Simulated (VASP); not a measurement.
PtSO, 3 atoms in the cell. The cell holds a slab with vacuum, 3 atoms: a = 3.381 Å, b = 3.381 Å, c = 29.108 Å, α = 90.00°, β = 90.00°, γ = 120.00°. 

```yaml
Program: VASP 6.6.1
Task: single point
Functional: PBE
Potentials_or_basis: VASP PAW PBE potentials, release 64 (Pt, O, S)
Cutoff: 520 eV
k_mesh: 12 × 12 × 1
Occupations: fermi-dirac, width 0.02 eV
Spin: no spin polarisation
Dipole_correction: yes
Further_INCAR_settings: ALGO = Normal; EDIFF = 1e-07; NBANDS = 18
```

Potentials or basis: VASP PAW PBE potentials, release 64 (Pt, O, S).

Run with:

```sh
$ cat potpaw_PBE.64/Pt/POTCAR potpaw_PBE.64/O/POTCAR potpaw_PBE.64/S/POTCAR > POTCAR
$ mpirun -np 1 vasp_std > vasp.out
```

Hardware: 1 thread of AMD EPYC 9R45 96-Core Processor (Zen 5), with other jobs on the host.

Problem. How long does it take, and how much memory?

Solution. It took 2 min on 1 thread of AMD EPYC 9R45 96-Core Processor (Zen 5), on a shared host, peak memory 0.44 GiB. Counts: scf iterations 27, k points 19.
